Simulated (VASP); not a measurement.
A run of VASP 6.6.1 is set up as follows.

INCAR

```
SYSTEM = LiTlSe2
PREC     = Accurate       ! precision mode
ENCUT    = 750            ! plane-wave cutoff, eV
EDIFF    = 1E-6           ! SCF threshold, eV
ISMEAR   = 0              ! smearing method
SIGMA    = 0.01           ! smearing width, eV
LREAL    = .FALSE.        ! projectors in reciprocal space
LASPH    = .TRUE.         ! aspherical terms in the spheres
NELM     = 120            ! most SCF steps
ALGO     = Normal         ! electronic algorithm
ISIF     = 2              ! what is computed and relaxed
LWAVE    = .FALSE.        ! write WAVECAR
LCHARG   = .FALSE.        ! write CHGCAR
GGA      = PE             ! functional
NBANDS   = 22             ! bands
GGA_COMPAT= .FALSE.
```

The input KPOINTS:

```
regular mesh
0
G
  4 4 4
  0 0 0
```

Contents of POSCAR:

```
LiTlSe2
1.0
    4.2639248165      0.0000000000      0.0000000000
    0.0000000000      4.2639248165      0.0000000000
    0.0000000000      0.0000000000      5.9802485813
Li Se Tl
1 2 1
Direct
    0.0000000000      0.0000000000      0.0000000000
    0.0000000000      0.5000000000      0.2292133903
    0.5000000000      0.0000000000      0.7707866097
    0.5000000000      0.5000000000      0.5000000000
```

Potentials or basis: VASP PAW PBE potentials, release 64 (Li_sv, Se, Tl_d).

Launch:

```bash
$ cat potpaw_PBE.64/Li_sv/POTCAR potpaw_PBE.64/Se/POTCAR potpaw_PBE.64/Tl_d/POTCAR > POTCAR
$ mpirun -np 1 vasp_std > vasp.out
```

Estimate the pressure.

1.4 GPa.

Estimate the largest force.

0.209 eV/Å.

Predict the band gap on the k mesh.

0.43 eV.

Stress tensor (GPa, compression positive):
```
1.44 0.00 0.00
0.00 1.44 0.00
0.00 0.00 1.36
```

Caveat: spin-orbit coupling is left out, which moves the levels of the heavy elements. A k mesh can miss the band edges.

Cost: the PBE single point behind this (4 atoms in its input) took 55 s (wall time) on one MPI rank of Intel Xeon 8481C. The host was shared, so the time is rough.
